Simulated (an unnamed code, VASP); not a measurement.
Co in VASP and in the unnamed code

```xyz
2
Lattice="2.4938 0.0000 0.0000 -1.2469 2.1597 0.0000 0.0000 0.0000 4.0910" Properties=species:S:1:pos:R:3 pbc="T T T"
Co    0.0000    1.4398    1.0228
Co    1.2469    0.7199    3.0682
```

Change from the starting cell: equal xx and yy strain of -1 %.

Alike in both runs: task single point; functional PBE; k mesh 19 × 19 × 10; occupations fermi-dirac, width 0.05 eV; collinear spin.

|  | VASP | unnamed code |
| --- | --- | --- |
| version | VASP 6.6.1 | unnamed code |
| potentials or method | VASP PAW PBE potentials, release 64 (Co), cutoff 600 eV | all-electron LAPW, scalar-relativistic |

```tsv
	VASP	unnamed code	unnamed code less VASP
pressure (GPa)	-3.6	-2.9	+0.73
traceless stress, the component that is largest in VASP (GPa)	-2.86	-2.81	+0.049
net moment per atom (μB)	1.62	1.63	+0.011
size of the moment on the site where the two differ most (μB)	1.65	1.69	+0.043
```

Site moments also hang on the region over which each program counts them. The unnamed code ran all-electron here, and VASP with PAW potentials.

How long it took:

|  | VASP | unnamed code |
| --- | --- | --- |
| wall time | not given | 76 s |
| run on | 1 core | 1 thread |
| processor | virtual AMD Turin | Intel Xeon Platinum 8488C (Sapphire Rapids) |
| launch command | `mpirun -np 1 vasp_std > vasp.out` | `dft run input.yaml --threads 1 --pin off --max-ram 3072MiB --backend cpu --events-out ev --progress --plain --runs-dir out` |

Each run was timed once on a host shared with other jobs, which can slow it. A time includes anything else that the run computed. The unnamed code was a development build. These times show the scale of the cost.
